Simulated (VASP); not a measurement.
A run of VASP 6.6.1:

INCAR

```
SYSTEM = TiSe
ALGO     = Normal         ! electronic algorithm
EDIFF    = 1E-7           ! SCF threshold, eV
ENCUT    = 520            ! plane-wave cutoff, eV
GGA      = PE             ! functional
ISIF     = 2              ! what is computed and relaxed
ISMEAR   = 0              ! smearing method
ISPIN    = 2              ! spin polarisation
LASPH    = .True.         ! aspherical terms in the spheres
LCHARG   = .False.        ! write CHGCAR
LMAXMIX  = 4              ! l up to which the mixer works
LORBIT   = 11             ! projections on sites
LREAL    = .False.        ! projectors in reciprocal space
LWAVE    = .False.        ! write WAVECAR
MAGMOM   = 1 0            ! initial moments
NBANDS   = 20             ! bands
NELM     = 150            ! most SCF steps
PREC     = Accurate       ! precision mode
SIGMA    = 0.1            ! smearing width, eV
```

The input KPOINTS:

```
k-points
0
Gamma
  6 6 6
  0 0 0
```

The input POSCAR:

```
TiSe
1.0
    3.2046198454      0.0000000000      0.0000000000
    0.0000000000      3.2046198454      0.0000000000
    0.0000000000      0.0000000000      3.2046198454
Ti Se
1 1
Direct
    0.0000000000      0.0000000000      0.0000000000
    0.5000000000      0.5000000000      0.5000000000
```

Potentials or basis: VASP PAW PBE potentials, release 64 (Ti_sv, Se).

The run is started by

```sh
$ cat potpaw_PBE.64/Ti_sv/POTCAR potpaw_PBE.64/Se/POTCAR > POTCAR
$ mpirun -np 1 vasp_std > vasp.out
```

Hardware: 1 thread of Intel Xeon 8259CL, on a shared host.

Task: Estimate the wall time of this run.

Result: Run time: 41 s on 1 thread of Intel Xeon 8259CL (shared host), peak memory 0.16 GiB. Counts: scf iterations 16, k points 20.
